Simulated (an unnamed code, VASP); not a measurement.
PtC in VASP and in the unnamed code

The input INCAR:

```
ALGO     = Normal         # electronic algorithm
EDIFF    = 1E-6           # SCF threshold, eV
ENCUT    = 600            # plane-wave cutoff, eV
GGA      = PE             # functional
GGA_COMPAT= False        
ISIF     = 2              # what is computed and relaxed
ISMEAR   = 0              # smearing method
LASPH    = True           # aspherical terms in the spheres
LCHARG   = False          # write CHGCAR
LREAL    = False          # projectors in reciprocal space
LWAVE    = False          # write WAVECAR
NBANDS   = 22             # bands
NELM     = 120            # most SCF steps
PREC     = Accurate       # precision mode
SIGMA    = 0.1            # smearing width, eV
```

KPOINTS

```
k-points
0
Gamma
  6 6 4
```

Contents of POSCAR:

```
PtC
1.0
    3.3058913490      0.0000000000      0.0000000000
   -1.6529456744      2.8629858903      0.0000000000
    0.0000000000      0.0000000000      5.2942709909
Pt C
2 2
Direct
    0.3333333333      0.6666666667      0.0000000000
    0.6666666667      0.3333333333      0.5000000000
    0.3333333333      0.6666666667      0.3821000000
    0.6666666667      0.3333333333      0.8821000000
```

Input for the unnamed code:

```yaml
crystal:
  lattice:
    - [3.305891349, 0.0, 0.0]
    - [-1.6529456744, 2.8629858903, 0.0]
    - [0.0, 0.0, 5.2942709909]
  atoms:
    - { symbol: Pt, position: [0.3333333333, 0.6666666667, 0.0] }
    - { symbol: Pt, position: [0.6666666667, 0.3333333333, 0.5] }
    - { symbol: C, position: [0.3333333333, 0.6666666667, 0.3821] }
    - { symbol: C, position: [0.6666666667, 0.3333333333, 0.8821] }
basis:
  ecutwfc: 420
kpoints:
  mp_grid: { grid: [6, 6, 4] }
hamiltonian:
  xc: pbe
scf:
  occupations: { method: gaussian, width: 0.1 }
  lower_state_search: "off"
output:
  forces: true
  stress: true
  eigenvalues: true
```

Alike in both runs: task single point; functional PBE; k mesh 6 × 6 × 4; occupations gaussian, width 0.1 eV; no spin polarisation.

|  | VASP | unnamed code |
| --- | --- | --- |
| version | VASP 6.6.1 | unnamed code |
| potentials or method | VASP PAW PBE potentials, release 64 (Pt, C) | scalar-relativistic, plane waves, PAW |
| plane-wave cutoff (eV) | 600 | 420 |
| valence electrons in the cell | 28 | 44 |

```tsv
	VASP	unnamed code	unnamed code less VASP
gap on the k mesh at the Fermi level (eV)	none	none	-
pressure (GPa)	14.9	14.6	-0.31
traceless stress, the component that is largest in VASP (GPa)	9.01	9.14	+0.126
rms of the force components (eV/Å)	0.229	0.226	-0.0023
```

Atom by atom the forces differ by 0.002 eV/Å (rms over components). A gap of «none» marks a metal or a gap that the smearing closes. With one functional, cell and mesh, what is left measures potentials, basis and numerics. VASP's potentials hold 28 valence electrons a cell and the unnamed code's 44, so a difference there can come from the potentials and not from the codes.

The k mesh is coarse, so the values compare programs but aren't converged. Spin-orbit coupling is off throughout.

Run times:

- unnamed code: 2.2 s of wall time on 1 thread of an Arm Neoverse V2, started by `dft run input.yaml --threads 1 --pin off --max-ram 2560MiB --backend cpu --events-out ev --progress --plain --runs-dir out`.

Each time is that of a single run on a host shared with other jobs, which can slow it. A time includes anything else that the run computed. The unnamed code was a development build. These times show the scale of the cost.
